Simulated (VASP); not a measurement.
## Zr: single point with PBE

The system is Zr.

```
Zr
1.0
     5.17816    0.00000    0.00000
    -2.58908    4.48442    0.00000
     0.00000    0.00000    3.22633
Zr
3
Direct
  0.00000 0.00000 0.00000
  0.33333 0.66667 0.50000
  0.66667 0.33333 0.50000
```

This isn't the form of Zr at room conditions, which is hcp.

```
Program                : VASP 6.6.1
Task                   : single point
Functional             : PBE
Potentials or basis    : VASP PAW PBE potentials, release 64 (Zr_sv)
Cutoff                 : 520 eV
k mesh                 : 8 × 8 × 11
Occupations            : fermi-dirac, width 0.1 eV
Spin                   : no spin polarisation
Dipole correction      : no
Further INCAR settings : ALGO = Normal; EDIFF = 1e-07; NBANDS = 25
```

```json
{"Pressure": "-6.3 GPa", "Band gap on the k mesh": "zero (bands 18 and 19 overlap by 0.48 eV)"}
```

Stress tensor (GPa, compression positive):
```
-6.29  0.00  0.00
 0.00 -6.29  0.00
 0.00  0.00 -6.45
```

Levels at points of the mesh, in eV from the Fermi level:
| k point | band 15 | band 16 | band 17 | band 18 | band 19 | band 20 | band 21 | band 22 |
| --- | --- | --- | --- | --- | --- | --- | --- | --- |
| (0.00, 0.00, 0.00) | -0.50 | -0.50 | -0.46 | -0.46 | -0.18 | 0.79 | 1.54 | 1.54 |
| (0.50, 0.00, 0.00) | -2.69 | -0.49 | -0.46 | -0.40 | 0.08 | 0.65 | 1.12 | 1.29 |

Wall time 88 s on 1 thread of Intel Xeon 8481C (shared host), peak memory 0.24 GiB.

Caveat: the cell stands under tension.
